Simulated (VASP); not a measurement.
**LiBr: single point with LDA**

LiBr:

```
Br Li
1.0
     0.00000    2.76887    2.76887
     2.76887    0.00000    2.76887
     2.76887    2.76887    0.00000
Br Li
1 1
Direct
  0.50000 0.50000 0.50000
  0.00000 0.00000 0.00000
```

```yaml
Program: VASP 6.6.1
Task: single point
Functional: LDA
Potentials_or_basis: VASP PAW LDA potentials, release 64 (Br, Li_sv)
Cutoff: 750 eV
k_mesh: 8 × 8 × 8
Occupations: fermi-dirac, width 0.05 eV
Spin: no spin polarisation
Dipole_correction: no
Further_INCAR_settings: ALGO = Normal; EDIFF = 1e-06; NBANDS = 12
```

* Pressure: -3.2 GPa
* Band gap on the k mesh: 4.57 eV

Levels at points of the mesh, in eV from the valence-band top:
| k point | band 3 | band 4 | band 5 | band 6 | band 7 | band 8 |
| --- | --- | --- | --- | --- | --- | --- |
| (0.00, 0.00, 0.00) | 0.00 | 0.00 | 0.00 | 4.57 | 10.33 | 10.33 |
| (0.50, 0.00, 0.00) | -2.85 | -0.25 | -0.25 | 5.34 | 7.89 | 7.89 |
| (0.50, 0.50, 0.00) | -2.86 | -1.13 | -1.13 | 6.04 | 6.93 | 11.19 |

It took 30 s on 1 thread of Intel Xeon 8259CL, on a shared host, peak memory 0.18 GiB.

Caveat: the cell stands under tension. LDA gaps usually lie below the measured ones, often by a third to a half.
